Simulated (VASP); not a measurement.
Write the native input for VASP 6.6.1 that does the following.

- Task: relaxation of cell and atoms
- Functional: PBE
- Dispersion: D3(BJ)
- Potentials or basis: VASP PAW PBE potentials, release 64 (Zr_sv, B, As)
- Cutoff: 600 eV
- k mesh: 12 × 12 × 4
- Occupations: gaussian, width 0.1 eV
- Spin: no spin polarisation
- Dipole correction: no
- Further INCAR settings: ALGO = Normal; EDIFF = 1e-06; IBRION = 2; EDIFFG = -0.01; NSW = 100; ISIF = 3

The structure of Zr2BAs3 lies in POSCAR:

```
Zr2BAs3
1.0
    3.3994721700      0.0000000000      0.0000000000
   -1.6997360850      2.9440292587      0.0000000000
    0.0000000000      0.0000000000     11.0024583637
Zr B As
2 1 3
Direct
    0.3333333333      0.6666666667      0.1487311267
    0.3333333333      0.6666666667      0.8100502368
    0.0000000000      0.0000000000      0.3023622048
    0.0000000000      0.0000000000      0.9746692670
    0.3333333333      0.6666666667      0.3890735634
    0.6666666667      0.3333333333      0.6354234413
```

These files were run (other wordings do the same):

INCAR

```
PREC     = Accurate       # precision mode
ENCUT    = 600            # plane-wave cutoff, eV
EDIFF    = 1E-6           # SCF threshold, eV
ISMEAR   = 0              # smearing method
SIGMA    = 0.1            # smearing width, eV
LREAL    = False          # projectors in reciprocal space
LASPH    = True           # aspherical terms in the spheres
NELM     = 60             # most SCF steps
ALGO     = Normal         # electronic algorithm
ISIF     = 3              # what is computed and relaxed
LWAVE    = False          # write WAVECAR
LCHARG   = False          # write CHGCAR
GGA      = PE             # functional
IVDW     = 12             # dispersion correction
IBRION   = 2              # ionic algorithm
NSW      = 100            # ionic steps
EDIFFG   = -0.01          # ionic threshold
```

KPOINTS

```
Automatic mesh
0
Gamma
  12 12 4
```

Potentials or basis: VASP PAW PBE potentials, release 64 (Zr_sv, B, As).

Launch:

```sh
$ cat potpaw_PBE.64/Zr_sv/POTCAR potpaw_PBE.64/B/POTCAR potpaw_PBE.64/As/POTCAR > POTCAR
$ mpirun -np 1 vasp_std > vasp.out
```

Results of the run:

```json
{"Relaxed volume": "18.36 Å³/atom", "Relaxed cell": "a = 3.391 Å, b = 3.391 Å, c = 11.059 Å, α = 90.00°, β = 90.00°, γ = 120.00°", "Space group after relaxing (to 0.1 Å)": "P3m1 (No. 156)", "Energy gained by relaxing": "0.3 meV/atom", "Ionic steps": "10", "Pressure after relaxing": "0.0 GPa", "Largest force after relaxing": "0.010 eV/Å", "Band gap on the k mesh": "zero (bands 21 and 22 overlap by 0.95 eV)", "Dispersion energy per atom": "-0.453 eV"}
```

It took 22 min on 1 thread of Intel(R) Xeon(R) Platinum 8259CL CPU @ 2.50GHz (Skylake/Cascade Lake), with other jobs on the host, peak memory 0.43 GiB.
